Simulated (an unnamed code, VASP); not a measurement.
As in VASP and in the unnamed code

```
As
1.0
     4.75181    0.00000    0.00000
    -2.37590    4.11519    0.00000
     0.00000    0.00000    2.76544
As
3
Direct
  0.00000 0.00000 0.00000
  0.33333 0.66667 0.50000
  0.66667 0.33333 0.50000
```

Alike in both runs: functional LDA; k mesh 8 × 8 × 11; occupations fermi-dirac, width 0.1 eV; no spin polarisation.

The unnamed code relaxed the structure, and its values are those at the end. VASP's run is a single point on that final structure, the one shown.

```csv
,VASP,unnamed code
version,VASP 6.6.1,unnamed code
potentials or method,"VASP PAW LDA potentials, release 64 (As), cutoff 520 eV","plane waves (420 eV) with PAW, scalar-relativistic"
valence electrons in the cell,15,45
```

```tsv
	VASP	unnamed code	unnamed code less VASP
pressure (GPa)	0.3	0.0	-0.30
```

LDA's correlation is that of Perdew and Zunger in VASP and of Perdew and Wang (1992) in the unnamed code. VASP's potentials hold 15 valence electrons a cell and the unnamed code's 45, so a difference there can come from the potentials and not from the codes.

Time and hardware:

- unnamed code: 11 s of wall time on 2 threads of an Intel Xeon Platinum 8488C (Sapphire Rapids).

Each time is that of a single run on a host shared with other jobs, which can slow it. The unnamed code's time covers its whole relaxation, of 6 steps. The unnamed code was a development build.
